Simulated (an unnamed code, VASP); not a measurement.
Si: VASP beside the unnamed code

```
Si
1.0
    -0.01358    2.71547    2.71547
     2.70189    0.00000    2.70189
     2.71547    2.71547   -0.01358
Si
2
Cartesian
  2.7019 2.7155 2.7019
  4.0528 4.0732 4.0528
```

Change from the starting cell: strain -0.0100 x Voigt [0, 0, 0, 0, 1, 0], atoms carried along.

Alike in both runs: task single point; functional r2SCAN; k mesh 10 × 10 × 10; occupations gaussian, width 0.05 eV; no spin polarisation.

|  | VASP | unnamed code |
| --- | --- | --- |
| version | VASP 6.6.1 | unnamed code |
| potentials or method | VASP PAW PBE potentials, release 64 (Si) | scalar-relativistic, plane waves, PAW |
| plane-wave cutoff (eV) | 520 | 500 |
| valence electrons in the cell | 8 | 8 |

|  | VASP | unnamed code | unnamed code less VASP |
| --- | --- | --- | --- |
| gap on the k mesh at the Fermi level (eV) | 0.76 | 0.75 | -0.015 |
| least direct gap on the mesh (eV) | 2.67 | 2.65 | -0.016 |
| pressure (GPa) | 0.5 | 0.7 | +0.25 |
| traceless stress, the component that is largest in VASP (GPa) | 1.10 | 1.10 | -0.004 |
| rms of the force components (eV/Å) | 0.056 | 0.057 | +0.0007 |

VASP's potentials were made for PBE, not for r2SCAN. Atom by atom the forces differ by 0.001 eV/Å (rms over components). With one functional, cell and mesh, what is left measures potentials, basis and numerics.

Cost of the runs:

|  | VASP | unnamed code |
| --- | --- | --- |
| wall time | not given | 5.6 s |
| run on | 1 core | 1 thread |
| processor | Intel Xeon 8259CL | AMD EPYC 7R43 (Zen 3) |
| launch command | `mpirun -np 1 vasp_std > vasp.out` | `dft run input.yaml --threads 1 --pin off --max-ram 2560MiB --backend cpu --events-out ev --progress --plain --runs-dir out` |

Each time is that of a single run on a shared host, so it is rough. A run may also have computed things that aren't shown. The unnamed code was a development build.
